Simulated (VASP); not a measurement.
# Ni (Fm-3m) in VASP: notebook

Ni is run at these levels: PBE; tasks: single point.

Everything below comes from runs of VASP 6.6.1. Logs are shortened: lines on timing, memory, paths and dates and some standing lists are left out, and cuts for length are marked.

### 1 The cell of the first run

Symmetry: Fm-3m, No. 225, cubic system. Conventional cell: a = 3.433 Å, b = 3.433 Å, c = 3.433 Å, α = 90.00°, β = 90.00°, γ = 90.00°. Within 3.2 Å of Ni (site symmetry m-3m) lie 12 Ni at 2.43 Å.

### 2 Single point, PBE, collinear spin, ferromagnetic start

Contents of INCAR:

```
SYSTEM = Ni
  PREC = Accurate
  ENCUT = 600
  EDIFF = 1E-6
  ISMEAR = 1
  SIGMA = 0.2
  LREAL = .False.
  LASPH = .True.
  NELM = 200
  ALGO = Normal
  ISIF = 2
  LWAVE = .False.
  LCHARG = .False.
  ISPIN = 2
  MAGMOM = 1
  LORBIT = 11
  LMAXMIX = 4
  GGA = PE
  NBANDS = 15
  GGA_COMPAT = .False.
```

Contents of KPOINTS:

```
regular mesh
0
Gamma
  13 13 13
  0 0 0
```

Contents of POSCAR:

```
Ni
1.0
    0.0000000000      1.7167371037      1.7167371037
    1.7167371037      0.0000000000      1.7167371037
    1.7167371037      1.7167371037      0.0000000000
Ni
1
Direct
    0.0000000000      0.0000000000      0.0000000000
```

Potentials or basis: VASP PAW PBE potentials, release 64 (Ni).

Started as:

```sh
$ cat potpaw_PBE.64/Ni/POTCAR > POTCAR
$ mpirun -np 1 vasp_std > vasp.out
```

OUTCAR:

```text
SYSTEM = Ni
   PREC = Accurate
   ENCUT = 600
   EDIFF = 1E-6
   ISMEAR = 1
   LREAL = .False.
   LASPH = .True.
   NELM = 200
   ISIF = 2
   ISPIN = 2
   LORBIT = 11
   GGA = PE

 ion  position               nearest neighbor table
   1  0.000  0.000  0.000-

  LATTYP: Found a face centered cubic cell.
 ALAT       =     3.4334742074

  Lattice vectors:

 A1 = (   0.0000000000,   1.7167371037,   1.7167371037)
 A2 = (   1.7167371037,   0.0000000000,   1.7167371037)
 A3 = (   1.7167371037,   1.7167371037,   0.0000000000)

Analysis of symmetry for initial positions (statically):
=====================================================================
 Subroutine PRICEL returns:
 Original cell was already a primitive cell.

 Routine SETGRP: Setting up the symmetry group for a
 face centered cubic supercell.

 Subroutine GETGRP returns: Found 48 space group operations
 (whereof 48 operations were pure point group operations)
 out of a pool of 48 trial point group operations.

The static configuration has the point symmetry O_h .

Analysis of symmetry for dynamics (positions and initial velocities):
=====================================================================
 Subroutine PRICEL returns:
 Original cell was already a primitive cell.

 Routine SETGRP: Setting up the symmetry group for a
 face centered cubic supercell.

 Subroutine GETGRP returns: Found 48 space group operations
 (whereof 48 operations were pure point group operations)
 out of a pool of 48 trial point group operations.

The dynamic configuration has the point symmetry O_h .

Analysis of structural, dynamic, and magnetic symmetry:
=====================================================================
 Subroutine PRICEL returns:
 Original cell was already a primitive cell.

 Routine SETGRP: Setting up the symmetry group for a
 face centered cubic supercell.

 Subroutine GETGRP returns: Found 48 space group operations
 (whereof 48 operations were pure point group operations)
 out of a pool of 48 trial point group operations.

The overall configuration has the point symmetry O_h .

 Subroutine INISYM returns: Found 48 space group operations
 (whereof 48 operations are pure point group operations),
 and found     1 'primitive' translations

----------------------------------------------------------------------------------------

                                     Primitive cell

  volume of cell :      10.1191

  direct lattice vectors                    reciprocal lattice vectors
     0.000000000  1.716737104  1.716737104    -0.291250186  0.291250186  0.291250186
     1.716737104  0.000000000  1.716737104     0.291250186 -0.291250186  0.291250186
     1.716737104  1.716737104  0.000000000     0.291250186  0.291250186 -0.291250186

  length of vectors
     2.427832895  2.427832895  2.427832895     0.504460119  0.504460119  0.504460119

  position of ions in fractional coordinates (direct lattice)
     0.000000000  0.000000000  0.000000000

  ion indices of the primitive-cell ions
   primitive index   ion index
                 1           1

----------------------------------------------------------------------------------------

 KPOINTS: regular mesh

Automatic generation of k-mesh.
 Grid dimensions read from file:
 generate k-points for:   13   13   13

 Generating k-lattice:

  Cartesian coordinates                     Fractional coordinates (reciprocal lattice)
    -0.022403860  0.022403860  0.022403860     0.076923077  0.000000000  0.000000000
     0.022403860 -0.022403860  0.022403860     0.000000000  0.076923077  0.000000000
     0.022403860  0.022403860 -0.022403860     0.000000000  0.000000000  0.076923077

  Length of vectors
     0.038804625  0.038804625  0.038804625

  Shift w.r.t. Gamma in fractional coordinates (k-lattice)
     0.000000000  0.000000000  0.000000000

 Subroutine IBZKPT returns following result:
 ===========================================

 Found     84 irreducible k-points:

 Following reciprocal coordinates:
            Coordinates               Weight
  0.000000  0.000000  0.000000      1.000000
  0.076923  0.000000  0.000000      8.000000
  0.153846  0.000000  0.000000      8.000000
  0.230769  0.000000  0.000000      8.000000
  0.307692  0.000000  0.000000      8.000000
  0.384615  0.000000  0.000000      8.000000
[... 16 lines left out ...]
  0.384615  0.153846  0.000000     24.000000
  0.461538  0.153846  0.000000     24.000000
 [... further k-points ...]
   k-points           NKPTS =     84   k-points in BZ     NKDIM =     84   number of bands    NBANDS=     15
   number of dos      NEDOS =    301   number of ions     NIONS =      1
   total plane-waves  NPLWV =   8000
   dimension x,y,z NGX =    20 NGY =   20 NGZ =   20
   dimension x,y,z NGXF=    40 NGYF=   40 NGZF=   40
   ions per type =               1
   NGX,Y,Z   is equivalent  to a cutoff of  13.70, 13.70, 13.70 a.u.
   NGXF,Y,Z  is equivalent  to a cutoff of  27.39, 27.39, 27.39 a.u.
 SYSTEM =  Ni
   PREC   = accura    normal or accurate (medium, high low for compatibility)
   ISTART =      0    job   : 0-new  1-cont  2-samecut
   ICHARG =      2    charge: 1-file 2-atom 10-const
   ISPIN  =      2    spin polarized calculation?
   LNONCOLLINEAR =      F non collinear calculations
   LSORBIT =      F    spin-orbit coupling
   LASPH  =      T    aspherical Exc in radial PAW
   ENCUT  =  600.0 eV  44.10 Ry    6.64 a.u.   4.85  4.85  4.85*2*pi/ulx,y,z
   NELM   =    200;   NELMIN=  2; NELMDL= -5     # of ELM steps
   EDIFF  = 0.1E-05   stopping-criterion for ELM
   LREAL  =      F    real-space projection
   EDIFFG = 0.1E-04   stopping-criterion for IOM
   NSW    =      0    number of steps for IOM
   IBRION =     -1    ionic relax: 0-MD 1-quasi-New 2-CG
   NFREE  =      0    steps in history (QN), initial steepest desc. (CG)
   ISIF   =      2    stress and relaxation
   ISYM   =      2    0-nonsym 1-usesym 2-fastsym
   POTIM  = 0.5000    time-step for ionic-motion
   TEBEG  =    0.0;   TEEND  =   0.0 temperature during run
   PSTRESS=    0.0 pullay stress
   NELECT =      10.0000    total number of electrons
   NUPDOWN=      -1.0000    fix difference up-down
   EMIN   =  10.00;   EMAX   =-10.00  energy-range for DOS
   EFERMI =   0.00;   METHOD = LEGACY
   ISMEAR =     1;   SIGMA  =   0.20  broadening in eV -4-tet -1-fermi 0-gaus
   EFERMI_NEDOS =   21; number of points for ismear=-14 and -15
   IALGO  =     38    algorithm
   IMIX   =      4    mixing-type and parameters
     AMIX     =   0.40;   BMIX     =  1.00
     AMIX_MAG =   1.60;   BMIX_MAG =  1.00
  volume/ion in A,a.u.               =      10.12        68.29
  Fermi-wavevector in a.u.,A,eV,Ry     =   1.630651  3.081484 36.178203  2.659023
  Thomas-Fermi vector in A             =   2.722917
   LORBIT       =     11    0 simple, 1 ext, 2 COOP (PROOUT), +10 PAW based schemes
   GGA     = PE    functional components
   LHFCALC =     F    Hartree Fock is set to
   AEXX    =    0.0000 exact exchange contribution
   IVDW    =     0    specifies the selected vdW correction
   LEPSILON=     F    determine dielectric tensor
   LRPA    =     F    only Hartree local field effects (RPA)
 spin polarized calculation
 Methfessel and Paxton  Order N= 1 SIGMA  =   0.20
  energy-cutoff  :      600.00
  volume of cell :       10.12
 maximum number of plane-waves:       346
   NGX =  9   NGY =  9   NGZ =  9

 number of electron      10.0000000 magnetization       1.0000000

 number of electron       9.9999992 magnetization       0.6249654

 Free energy of the ion-electron system (eV)
  ---------------------------------------------------
  ext. energy  EPLUGINS =         0.00000000
  ---------------------------------------------------
  free energy    TOTEN  =        -5.43544210 eV

  energy without entropy =       -5.43494066  energy(sigma->0) =       -5.43527495

 E-fermi :  10.4476     XC(G=0): -13.6889

 val. band max:       10.4391443026   @ k =   0.3846   0.0769   0.0000
 cond. band min:      10.4633302490   @ k =  -0.3846   0.3077   0.0000
 fundamental gap:      0.0241859464
 Fermi energy:        10.4475774229

 spin component 1

 k-point     1 :       0.0000    0.0000    0.0000
  band No.  band energies     occupation
      1       0.9120      1.00000
      2       7.8145      1.00000
      3       7.8145      1.00000
      4       7.8145      1.00000
      5       9.1184      1.00000
      6       9.1184      1.00000
      7      34.7729      0.00000
      8      39.2119      0.00000
      9      39.2119      0.00000
     10      39.2119      0.00000
     11      42.4212      0.00000
     12      42.4212      0.00000
     13      42.4212      0.00000
     14      45.1845      0.00000
     15      52.3605      0.00000

 k-point     2 :       0.0769    0.0000    0.0000
  band No.  band energies     occupation
      1       1.1558      1.00000
      2       7.7482      1.00000
      3       7.8707      1.00000
      4       7.8707      1.00000
      5       9.0946      1.00000
      6       9.0946      1.00000
      7      34.0157      0.00000
      8      36.8552      0.00000
      9      38.7394      0.00000
     10      38.7394      0.00000
     11      43.1349      0.00000
     12      43.1349      0.00000
     13      43.4252      0.00000
     14      47.3954      0.00000
     15      50.3865      0.00000
[... 365 lines left out ...]
      3       7.7929      1.00000
      4       8.3578      1.00000
      5       9.7657      1.00001
      6      10.0846      1.01387
      7      22.1369      0.00000
      8      31.2839      0.00000
      9      31.7325      0.00000
     10      34.6302      0.00000
     11      44.4229      0.00000
     12      44.9689      0.00000
     13      46.0362      0.00000
     14      50.8160      0.00000
     15      56.0269      0.00000

 k-point    24 :       0.4615    0.1538    0.0000
  band No.  band energies     occupation
      1       5.5737      1.00000
      2       7.3600      1.00000
      3       7.8378      1.00000
      4       8.2618      1.00000
      5       9.8841      1.00025
      6      11.3614     -0.00000
      7      18.8747      0.00000
      8      30.0393      0.00000
      9      31.9425      0.00000
     10      34.1222      0.00000
     11      44.3651      0.00000
     12      44.7181      0.00000
     13      47.9777      0.00000
     14      51.2208      0.00000
     15      56.6397      0.00000

 [... further k-points ...]

 spin component 2

 k-point     1 :       0.0000    0.0000    0.0000
  band No.  band energies     occupation
      1       0.8908      1.00000
      2       8.5635      1.00000
      3       8.5635      1.00000
      4       8.5635      1.00000
      5       9.6994      1.00000
      6       9.6994      1.00000
      7      34.6366      0.00000
      8      39.1931      0.00000
      9      39.1931      0.00000
     10      39.1931      0.00000
     11      42.5406      0.00000
     12      42.5406      0.00000
     13      42.5406      0.00000
     14      45.0751      0.00000
     15      52.5926      0.00000

 k-point     2 :       0.0769    0.0000    0.0000
  band No.  band energies     occupation
      1       1.1350      1.00000
      2       8.4888      1.00000
      3       8.6215      1.00000
      4       8.6215      1.00000
      5       9.6744      1.00000
      6       9.6744      1.00000
      7      33.9566      0.00000
      8      36.8266      0.00000
      9      38.7590      0.00000
     10      38.7590      0.00000
     11      43.2083      0.00000
     12      43.2083      0.00000
     13      43.4272      0.00000
     14      47.3506      0.00000
     15      50.5764      0.00000
[... 365 lines left out ...]
      3       8.3931      1.00000
      4       9.0196      1.00000
      5      10.4814      0.35924
      6      10.7018     -0.03514
      7      22.3390      0.00000
      8      31.2933      0.00000
      9      31.8234      0.00000
     10      34.7287      0.00000
     11      44.5061      0.00000
     12      44.9518      0.00000
     13      46.0582      0.00000
     14      50.9955      0.00000
     15      57.3154      0.00000

 k-point    24 :       0.4615    0.1538    0.0000
  band No.  band energies     occupation
      1       5.9429      1.00000
      2       7.7779      1.00000
      3       8.4330      1.00000
      4       8.8936      1.00000
      5      10.6335     -0.01620
      6      11.8302     -0.00000
      7      19.1563      0.00000
      8      30.0771      0.00000
      9      32.0290      0.00000
     10      34.1880      0.00000
     11      44.3575      0.00000
     12      44.7563      0.00000
     13      48.0423      0.00000
     14      51.4984      0.00000
     15      57.9532      0.00000

 [... further k-points ...]

------------------------ aborting loop because EDIFF is reached ----------------------------------------

  FORCE on cell =-STRESS in cart. coord.  units (eV):
  Direction    XX          YY          ZZ          XY          YZ          ZX
  --------------------------------------------------------------------------------------
  -------------------------------------------------------------------------------------
  Total        1.0734596      1.0734596      1.0734596      0.0000000      0.0000000      0.0000000
  in kB      169.9631997    169.9631997    169.9631997      0.0000000      0.0000000      0.0000000
  external PRESSURE =     169.9631997 kB  Pullay stress =       0.0000000 kB

 VOLUME and BASIS-vectors are now :
 -----------------------------------------------------------------------------
  energy-cutoff  :      600.00
  volume of cell :       10.12
      direct lattice vectors                 reciprocal lattice vectors
     0.000000000  1.716737104  1.716737104    -0.291250186  0.291250186  0.291250186
     1.716737104  0.000000000  1.716737104     0.291250186 -0.291250186  0.291250186
     1.716737104  1.716737104  0.000000000     0.291250186  0.291250186 -0.291250186

 POSITION                                       TOTAL-FORCE (eV/Angst)
 -----------------------------------------------------------------------------------
      0.00000      0.00000      0.00000        -0.000000      0.000000     -0.000000
 -----------------------------------------------------------------------------------
    total drift:                                0.000000     -0.000000      0.000000

  FREE ENERGIE OF THE ION-ELECTRON SYSTEM (eV)
  ---------------------------------------------------
  free  energy   TOTEN  =        -5.4354421019 eV

  energy  without entropy=       -5.4349406594  energy(sigma->0) =       -5.43527495

 total charge

# of ion       s       p       d       tot
------------------------------------------
    1        0.530   0.566   8.352   9.449

 magnetization (x)

# of ion       s       p       d       tot
------------------------------------------
    1       -0.005  -0.024   0.659   0.629
```

Wall time 28 s (1 thread of Intel Xeon 8481C, shared host); peak memory 0.15 GiB.

Results:

| Quantity | Value |
| --- | --- |
| Free energy | -5.4354 eV |
| Pressure | 17.0 GPa |
| Net moment | 0.62 μB per cell |
| Site moments | Ni +0.63 μB |
| Valence electrons inside the program's atomic spheres | Ni 9.45 |

Levels at points of the mesh, in eV from the Fermi level:
Spin up:
| k point | band 2 | band 3 | band 4 | band 5 | band 6 | band 7 | band 8 | band 9 |
| --- | --- | --- | --- | --- | --- | --- | --- | --- |
| (0.00, 0.00, 0.00) | -2.63 | -2.63 | -2.63 | -1.33 | -1.33 | 24.33 | 28.76 | 28.76 |
Spin down:
```tsv
k point	band 3	band 4	band 5	band 6	band 7	band 8
(0.00, 0.00, 0.00)	-1.88	-1.88	-0.75	-0.75	24.19	28.75
```

Caveat: the cell stands under pressure.

(Part 1 of 2 ends here.)
